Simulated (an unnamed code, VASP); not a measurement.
**Two plane-wave programs on SiC**

```
CELL_PARAMETERS angstrom
3.09500 0.00000 0.00000
-1.54750 2.68035 0.00000
0.00000 0.00000 15.17000
ATOMIC_POSITIONS crystal
Si 0.66667 0.33333 0.45830
Si 0.33333 0.66667 0.95830
Si 0.66667 0.33333 0.79170
Si 0.33333 0.66667 0.29170
Si 0.00000 0.00000 0.62500
Si 0.00000 0.00000 0.12500
C 0.66667 0.33333 0.33330
C 0.33333 0.66667 0.83330
C 0.66667 0.33333 0.66670
C 0.33333 0.66667 0.16670
C 0.00000 0.00000 0.50000
C 0.00000 0.00000 0.00000
```

Alike in both runs: functional r2SCAN; k mesh 10 × 10 × 2; occupations fermi-dirac, width 0.05 eV; no spin polarisation.

|  | VASP | unnamed code |
| --- | --- | --- |
| version | VASP 6.6.1 | unnamed code |
| potentials or method | VASP PAW PBE potentials, release 64 (Si, C) | unnamed-code PAW |
| plane-wave cutoff (eV) | 520 | 500 |
| valence electrons in the cell | 48 | 48 |
| task | single point | band structure |

```csv
,VASP,unnamed code,unnamed code less VASP
gap on the k mesh at the Fermi level (eV),2.39,2.38,-0.010
least direct gap on the mesh (eV),3.54,3.53,-0.012
pressure (GPa),-3.5,-3.3,+0.17
"traceless stress, the component that is largest in VASP (GPa)",0.57,0.56,-0.006
rms of the force components (eV/Å),0.041,0.041,+0.0001
```

VASP's potentials were made for PBE, not for r2SCAN. Atom by atom the forces differ by 0.000 eV/Å (rms over components).

Run times:

- unnamed code: 24 s of wall time on 4 threads of an Intel Xeon at 2.7 GHz, started by `dft run input.yaml --threads 4 --pin off --max-ram 11264MiB --backend cpu --events-out ev --progress --plain --runs-dir out`.

Each time is that of a single run on a shared host, so it is rough. A time includes anything else that the run computed. The unnamed code was a development build. These times show the scale of the cost.
